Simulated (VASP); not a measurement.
# LaB (Fm-3m) in VASP: further runs

The runs below take LaB through single point, relaxation of cell and atoms, with PBE.

All numbers are computed with VASP 6.6.1; they aren't measurements. Logs are shortened: lines on timing, memory, paths and dates and some standing lists are left out, and cuts for length are marked.

### 1 The cell of the first run

It takes space group Fm-3m (No. 225, cubic). The conventional cell has a = 5.670 Å, b = 5.670 Å, c = 5.670 Å, α = 90.00°, β = 90.00°, γ = 90.00°. Within 3.7 Å of La (site symmetry m-3m) lie 6 B at 2.83 Å. B (site symmetry m-3m) has 6 La at 2.83 Å within 3.7 Å.

The cell was generated, and may not be a known phase.

### 2 Single point, PBE

File INCAR:

```
SYSTEM = LaB
PREC     = Accurate       ! precision mode
ENCUT    = 500            ! plane-wave cutoff, eV
EDIFF    = 1E-6           ! SCF threshold, eV
ISMEAR   = 0              ! smearing method
SIGMA    = 0.1            ! smearing width, eV
LREAL    = .FALSE.        ! projectors in reciprocal space
LASPH    = .TRUE.         ! aspherical terms in the spheres
NELM     = 200            ! most SCF steps
ALGO     = Normal         ! electronic algorithm
ISIF     = 2              ! what is computed and relaxed
LWAVE    = .FALSE.        ! write WAVECAR
LCHARG   = .TRUE.         ! write CHGCAR
GGA      = PE             ! functional
LELF     = .TRUE.         ! ELF
LVHAR    = .TRUE.       
NBANDS   = 14             ! bands
GGA_COMPAT= .FALSE.      
LMAXMIX  = 6              ! l up to which the mixer works
```

File KPOINTS:

```
Automatic mesh
0
G
  18 18 18
  0 0 0
```

File POSCAR:

```
LaB
1.0
    0.0000000000      2.8349894963      2.8349894963
    2.8349894963      0.0000000000      2.8349894963
    2.8349894963      2.8349894963      0.0000000000
La B
1 1
Direct
    0.0000000000      0.0000000000      0.0000000000
    0.5000000000      0.5000000000      0.5000000000
```

Potentials or basis: VASP PAW PBE potentials, release 64 (La, B).

Run with:

```bash
$ cat potpaw_PBE.64/La/POTCAR potpaw_PBE.64/B/POTCAR > POTCAR
$ mpirun -np 1 vasp_std > vasp.out
```

OUTCAR:

```text
SYSTEM = LaB
   PREC = Accurate
   ENCUT = 500
   EDIFF = 1E-6
   ISMEAR = 0
   LREAL = .FALSE.
   LASPH = .TRUE.
   NELM = 200
   ISIF = 2
   GGA = PE

 ion  position               nearest neighbor table
   1  0.000  0.000  0.000-   2 2.83   2 2.83   2 2.83   2 2.83   2 2.83   2 2.83
   2  0.500  0.500  0.500-   1 2.83   1 2.83   1 2.83   1 2.83   1 2.83   1 2.83

  LATTYP: Found a face centered cubic cell.
 ALAT       =     5.6699789926

  Lattice vectors:

 A1 = (   0.0000000000,   2.8349894963,   2.8349894963)
 A2 = (   2.8349894963,   0.0000000000,   2.8349894963)
 A3 = (   2.8349894963,   2.8349894963,   0.0000000000)

Analysis of symmetry for initial positions (statically):
=====================================================================
 Subroutine PRICEL returns:
 Original cell was already a primitive cell.

 Routine SETGRP: Setting up the symmetry group for a
 face centered cubic supercell.

 Subroutine GETGRP returns: Found 48 space group operations
 (whereof 48 operations were pure point group operations)
 out of a pool of 48 trial point group operations.

The static configuration has the point symmetry O_h .

Analysis of symmetry for dynamics (positions and initial velocities):
=====================================================================
 Subroutine PRICEL returns:
 Original cell was already a primitive cell.

 Routine SETGRP: Setting up the symmetry group for a
 face centered cubic supercell.

 Subroutine GETGRP returns: Found 48 space group operations
 (whereof 48 operations were pure point group operations)
 out of a pool of 48 trial point group operations.

The dynamic configuration has the point symmetry O_h .

 Subroutine INISYM returns: Found 48 space group operations
 (whereof 48 operations are pure point group operations),
 and found     1 'primitive' translations

----------------------------------------------------------------------------------------

                                     Primitive cell

  volume of cell :      45.5706

  direct lattice vectors                    reciprocal lattice vectors
     0.000000000  2.834989496  2.834989496    -0.176367496  0.176367496  0.176367496
     2.834989496  0.000000000  2.834989496     0.176367496 -0.176367496  0.176367496
     2.834989496  2.834989496  0.000000000     0.176367496  0.176367496 -0.176367496

  length of vectors
     4.009280595  4.009280595  4.009280595     0.305477465  0.305477465  0.305477465

  position of ions in fractional coordinates (direct lattice)
     0.000000000  0.000000000  0.000000000
     0.500000000  0.500000000  0.500000000

  ion indices of the primitive-cell ions
   primitive index   ion index
                 1           1
                 2           2

----------------------------------------------------------------------------------------

 KPOINTS: Automatic mesh

Automatic generation of k-mesh.
 Grid dimensions read from file:
 generate k-points for:   18   18   18

 Generating k-lattice:

  Cartesian coordinates                     Fractional coordinates (reciprocal lattice)
    -0.009798194  0.009798194  0.009798194     0.055555556  0.000000000  0.000000000
     0.009798194 -0.009798194  0.009798194     0.000000000  0.055555556  0.000000000
     0.009798194  0.009798194 -0.009798194     0.000000000  0.000000000  0.055555556

  Length of vectors
     0.016970970  0.016970970  0.016970970

  Shift w.r.t. Gamma in fractional coordinates (k-lattice)
     0.000000000  0.000000000  0.000000000

 Subroutine IBZKPT returns following result:
 ===========================================

 Found    195 irreducible k-points:

 Following reciprocal coordinates:
            Coordinates               Weight
  0.000000  0.000000  0.000000      1.000000
  0.055556  0.000000  0.000000      8.000000
  0.111111  0.000000  0.000000      8.000000
  0.166667  0.000000  0.000000      8.000000
  0.222222  0.000000  0.000000      8.000000
  0.277778  0.000000  0.000000      8.000000
[... 16 lines left out ...]
 -0.277778  0.055556  0.000000     24.000000
 -0.222222  0.055556  0.000000     24.000000
 [... further k-points ...]
   k-points           NKPTS =    195   k-points in BZ     NKDIM =    195   number of bands    NBANDS=     14
   number of dos      NEDOS =    301   number of ions     NIONS =      2
   total plane-waves  NPLWV =  27000
   dimension x,y,z NGX =    30 NGY =   30 NGZ =   30
   dimension x,y,z NGXF=    60 NGYF=   60 NGZF=   60
   ions per type =               1   1
   NGX,Y,Z   is equivalent  to a cutoff of  12.44, 12.44, 12.44 a.u.
   NGXF,Y,Z  is equivalent  to a cutoff of  24.88, 24.88, 24.88 a.u.
 SYSTEM =  LaB
   PREC   = accura    normal or accurate (medium, high low for compatibility)
   ISTART =      0    job   : 0-new  1-cont  2-samecut
   ICHARG =      2    charge: 1-file 2-atom 10-const
   ISPIN  =      1    spin polarized calculation?
   LNONCOLLINEAR =      F non collinear calculations
   LSORBIT =      F    spin-orbit coupling
   LASPH  =      T    aspherical Exc in radial PAW
   ENCUT  =  500.0 eV  36.75 Ry    6.06 a.u.   7.31  7.31  7.31*2*pi/ulx,y,z
   NELM   =    200;   NELMIN=  2; NELMDL= -5     # of ELM steps
   EDIFF  = 0.1E-05   stopping-criterion for ELM
   LREAL  =      F    real-space projection
   EDIFFG = 0.1E-04   stopping-criterion for IOM
   NSW    =      0    number of steps for IOM
   IBRION =     -1    ionic relax: 0-MD 1-quasi-New 2-CG
   NFREE  =      0    steps in history (QN), initial steepest desc. (CG)
   ISIF   =      2    stress and relaxation
   ISYM   =      2    0-nonsym 1-usesym 2-fastsym
   POTIM  = 0.5000    time-step for ionic-motion
   TEBEG  =    0.0;   TEEND  =   0.0 temperature during run
   PSTRESS=    0.0 pullay stress
   NELECT =      14.0000    total number of electrons
   NUPDOWN=      -1.0000    fix difference up-down
   EMIN   =  10.00;   EMAX   =-10.00  energy-range for DOS
   EFERMI =   0.00;   METHOD = LEGACY
   ISMEAR =     0;   SIGMA  =   0.10  broadening in eV -4-tet -1-fermi 0-gaus
   EFERMI_NEDOS =   21; number of points for ismear=-14 and -15
   IALGO  =     38    algorithm
   IMIX   =      4    mixing-type and parameters
     AMIX     =   0.40;   BMIX     =  1.00
     AMIX_MAG =   1.60;   BMIX_MAG =  1.00
  volume/ion in A,a.u.               =      22.79       153.76
  Fermi-wavevector in a.u.,A,eV,Ry     =   1.104645  2.087476 16.602380  1.220241
  Thomas-Fermi vector in A             =   2.241121
   LORBIT       =      0    0 simple, 1 ext, 2 COOP (PROOUT), +10 PAW based schemes
   GGA     = PE    functional components
   LHFCALC =     F    Hartree Fock is set to
   AEXX    =    0.0000 exact exchange contribution
   IVDW    =     0    specifies the selected vdW correction
   LEPSILON=     F    determine dielectric tensor
   LRPA    =     F    only Hartree local field effects (RPA)
 non-spin polarized calculation
 Gauss-broadening in eV      SIGMA  =   0.10
  energy-cutoff  :      500.00
  volume of cell :       45.57
 maximum number of plane-waves:      1185
 NGX is ok and might be reduce to    30
   NGX = 15   NGY = 15   NGZ = 15

 number of electron      13.9999998 magnetization

 Free energy of the ion-electron system (eV)
  ---------------------------------------------------
  ext. energy  EPLUGINS =         0.00000000
  ---------------------------------------------------
  free energy    TOTEN  =       -10.46272230 eV

  energy without entropy =      -10.43251384  energy(sigma->0) =      -10.44761807

 E-fermi :   6.4291     XC(G=0):  -9.8958

 val. band max:        6.4287873844   @ k =   0.5000   0.2778   0.1111
 cond. band min:       6.4341283272   @ k =  -0.3333   0.4444   0.2222
 fundamental gap:      0.0053409429
 Fermi energy:         6.4290676843

 k-point     1 :       0.0000    0.0000    0.0000
  band No.  band energies     occupation
      1     -25.2553      2.00000
      2      -8.6172      2.00000
      3      -8.6172      2.00000
      4      -8.6172      2.00000
      5       0.0620      2.00000
      6       7.5765      0.00000
      7       7.5765      0.00000
      8       7.5765      0.00000
      9       8.6055      0.00000
     10       8.6055      0.00000
     11       8.6055      0.00000
     12       9.0286      0.00000
     13       9.8118      0.00000
     14       9.8118      0.00000

 k-point     2 :       0.0556    0.0000    0.0000
  band No.  band energies     occupation
      1     -25.2525      2.00000
      2      -8.6505      2.00000
      3      -8.6198      2.00000
      4      -8.6198      2.00000
      5       0.1247      2.00000
      6       7.4229      0.00000
      7       7.4715      0.00000
      8       7.4715      0.00000
      9       8.5438      0.00000
     10       8.6512      0.00000
     11       8.6512      0.00000
     12       9.1491      0.00000
     13       9.8042      0.00000
     14       9.8101      0.00000

 k-point     3 :       0.1111    0.0000    0.0000
  band No.  band energies     occupation
      1     -25.2441      2.00000
      2      -8.7446      2.00000
      3      -8.6274      2.00000
      4      -8.6274      2.00000
      5       0.3055      2.00000
      6       7.0331      0.00000
      7       7.2077      0.00000
      8       7.2077      0.00000
      9       8.4805      0.00000
     10       8.7675      0.00000
     11       8.7675      0.00000
     12       9.3444      0.00000
     13       9.7786      0.00000
     14       9.7793      0.00000

 k-point     4 :       0.1667    0.0000    0.0000
  band No.  band energies     occupation
      1     -25.2313      2.00000
      2      -8.8838      2.00000
      3      -8.6390      2.00000
      4      -8.6390      2.00000
      5       0.5849      2.00000
      6       6.5291      0.15735
      7       6.8741      0.00000
      8       6.8741      0.00000
      9       8.4688      0.00000
     10       8.9186      0.00000
     11       8.9186      0.00000
     12       9.5029      0.00000
     13       9.7471      0.00000
     14       9.7530      0.00000

 k-point     5 :       0.2222    0.0000    0.0000
  band No.  band energies     occupation
      1     -25.2154      2.00000
      2      -9.0473      2.00000
      3      -8.6532      2.00000
      4      -8.6532      2.00000
      5       0.9360      2.00000
      6       5.9900      2.00000
      7       6.5351      0.13376
      8       6.5351      0.13376
      9       8.5128      0.00000
     10       9.0676      0.00000
     11       9.0677      0.00000
[... 276 lines left out ...]
 k-point    22 :      -0.3333    0.0556    0.0000
  band No.  band energies     occupation
      1     -25.1760      2.00000
      2      -9.4004      2.00000
      3      -8.7206      2.00000
      4      -8.6769      2.00000
      5       1.8670      2.00000
      6       4.7798      2.00000
      7       5.8465      2.00000
      8       6.0435      2.00000
      9       8.7952      0.00000
     10       9.2376      0.00000
     11       9.3281      0.00000
     12       9.6851      0.00000
     13       9.7060      0.00000
     14       9.7324      0.00000

 k-point    23 :      -0.2778    0.0556    0.0000
  band No.  band energies     occupation
      1     -25.1911      2.00000
      2      -9.2633      2.00000
      3      -8.7090      2.00000
      4      -8.6606      2.00000
      5       1.4805      2.00000
      6       5.2379      2.00000
      7       6.0462      2.00000
      8       6.2850      1.95834
      9       8.6437      0.00000
     10       9.1491      0.00000
     11       9.2953      0.00000
     12       9.6853      0.00000
     13       9.6991      0.00000
     14       9.7140      0.00000

 k-point    24 :      -0.2222    0.0556    0.0000
  band No.  band energies     occupation
      1     -25.2078      2.00000
      2      -9.1052      2.00000
      3      -8.6934      2.00000
      4      -8.6448      2.00000
      5       1.0931      2.00000
      6       5.7362      2.00000
      7       6.3090      1.91060
      8       6.5708      0.04509
      9       8.5304      0.00000
     10       9.0247      0.00000
     11       9.2319      0.00000
     12       9.6386      0.00000
     13       9.6951      0.00000
     14       9.7254      0.00000

 [... further k-points ...]

------------------------ aborting loop because EDIFF is reached ----------------------------------------

  FORCE on cell =-STRESS in cart. coord.  units (eV):
  Direction    XX          YY          ZZ          XY          YZ          ZX
  --------------------------------------------------------------------------------------
  -------------------------------------------------------------------------------------
  Total       -0.0045444     -0.0045444     -0.0045444     -0.0000000     -0.0000000      0.0000000
  in kB       -0.1597720     -0.1597720     -0.1597720     -0.0000000     -0.0000000      0.0000000
  external PRESSURE =      -0.1597720 kB  Pullay stress =       0.0000000 kB

 VOLUME and BASIS-vectors are now :
 -----------------------------------------------------------------------------
  energy-cutoff  :      500.00
  volume of cell :       45.57
      direct lattice vectors                 reciprocal lattice vectors
     0.000000000  2.834989496  2.834989496    -0.176367496  0.176367496  0.176367496
     2.834989496  0.000000000  2.834989496     0.176367496 -0.176367496  0.176367496
     2.834989496  2.834989496  0.000000000     0.176367496  0.176367496 -0.176367496

 POSITION                                       TOTAL-FORCE (eV/Angst)
 -----------------------------------------------------------------------------------
      0.00000      0.00000      0.00000         0.000000      0.000000      0.000000
      2.83499      2.83499      2.83499         0.000000      0.000000     -0.000000
 -----------------------------------------------------------------------------------
    total drift:                               -0.000000      0.000000      0.000000

  FREE ENERGIE OF THE ION-ELECTRON SYSTEM (eV)
  ---------------------------------------------------
  free  energy   TOTEN  =       -10.4627222988 eV

  energy  without entropy=      -10.4325138393  energy(sigma->0) =      -10.44761807
```

Wall time 2.5 min (1 thread of Intel Xeon 8481C, shared host); peak memory 0.29 GiB.

Results:

- Free energy: -10.4627 eV
- Pressure: 0.0 GPa
- Band gap on the k mesh: zero (bands 7 and 8 overlap by 1.94 eV)

Caveat: spin-orbit coupling is left out, which moves the levels of the heavy elements.

### 3 Relaxation of cell and atoms, PBE

This run uses another cell than the first one, of 21.09 Å³/atom.

File INCAR:

```
SYSTEM = LaB
PREC     = Accurate       ! precision mode
ENCUT    = 500            ! plane-wave cutoff, eV
EDIFF    = 1E-7           ! SCF threshold, eV
ISMEAR   = 0              ! smearing method
SIGMA    = 0.1            ! smearing width, eV
LREAL    = .False.        ! projectors in reciprocal space
LASPH    = .True.         ! aspherical terms in the spheres
NELM     = 200            ! most SCF steps
ALGO     = Normal         ! electronic algorithm
ISIF     = 3              ! what is computed and relaxed
LWAVE    = .False.        ! write WAVECAR
LCHARG   = .False.        ! write CHGCAR
GGA      = PE             ! functional
IBRION   = 2              ! ionic algorithm
NSW      = 90             ! ionic steps
EDIFFG   = -0.04          ! ionic threshold
GGA_COMPAT= .False.      
NELMIN   = 4            
LMAXMIX  = 6              ! l up to which the mixer works
```

File KPOINTS:

```
Automatic mesh
0
Gamma
  6 6 6
  0 0 0
```

File POSCAR:

```
LaB
1.0
    0.0000000000      2.7630314200      2.7630314200
    2.7630314200      0.0000000000      2.7630314200
    2.7630314200      2.7630314200      0.0000000000
La B
1 1
Direct
    0.0000000000      0.0000000000      0.0000000000
    0.5000000000      0.5000000000      0.5000000000
```

Potentials or basis: VASP PAW PBE potentials, release 64 (La, B).

Run with:

```bash
$ cat potpaw_PBE.64/La/POTCAR potpaw_PBE.64/B/POTCAR > POTCAR
$ mpirun -np 1 vasp_std > vasp.out
```

It took 37 s on 1 thread of Intel Xeon (Emerald Rapids), shared host; peak memory 0.17 GiB.

The run converged. Its results:

```yaml
Free_energy: -10.4572 eV
Relaxed_volume: 22.68 Å³/atom
Relaxed_cell: a = 4.003 Å, b = 4.003 Å, c = 4.003 Å, α = 60.00°, β = 60.00°, γ = 60.00°
Space_group_after_relaxing_to_0.1_Å: Fm-3m (No. 225)
Energy_gained_by_relaxing: 22.7 meV/atom
Ionic_steps: 3
Pressure_after_relaxing: 0.0 GPa
Band_gap_on_the_k_mesh: zero (bands 7 and 8 overlap by 1.95 eV)
```

Step by step:
```
step  energy change (eV)  largest force (eV/Å)  pressure (GPa)  volume (Å³)
   1              0.0000                0.0000            4.88        42.19
   2             -0.0424                0.0000           -1.05        46.23
   3             -0.0453                0.0000            0.01        45.35
```

Final structure:
```yaml
crystal:
  lattice:
    - [0.00000, 2.83043, 2.83043]
    - [2.83043, 0.00000, 2.83043]
    - [2.83043, 2.83043, 0.00000]
  atoms:
    - { symbol: La, position: [0.00000, 0.00000, 0.00000] }
    - { symbol: B, position: [0.50000, 0.50000, 0.50000] }
```

Levels at points of the mesh, in eV from the Fermi level:
| k point | band 3 | band 4 | band 5 | band 6 | band 7 | band 8 | band 9 | band 10 | band 11 |
| --- | --- | --- | --- | --- | --- | --- | --- | --- | --- |
| (0.00, 0.00, 0.00) | -15.01 | -15.01 | -6.34 | 1.18 | 1.18 | 1.18 | 2.19 | 2.19 | 2.19 |
| (0.50, 0.00, 0.00) | -15.10 | -15.10 | -3.79 | -2.42 | -0.78 | -0.78 | 2.69 | 2.95 | 2.95 |
| (0.50, 0.50, 0.00) | -15.34 | -15.34 | -5.75 | -0.13 | 0.70 | 1.22 | 1.22 | 3.05 | 3.14 |

Caveat: spin-orbit coupling is left out, which moves the levels of the heavy elements.
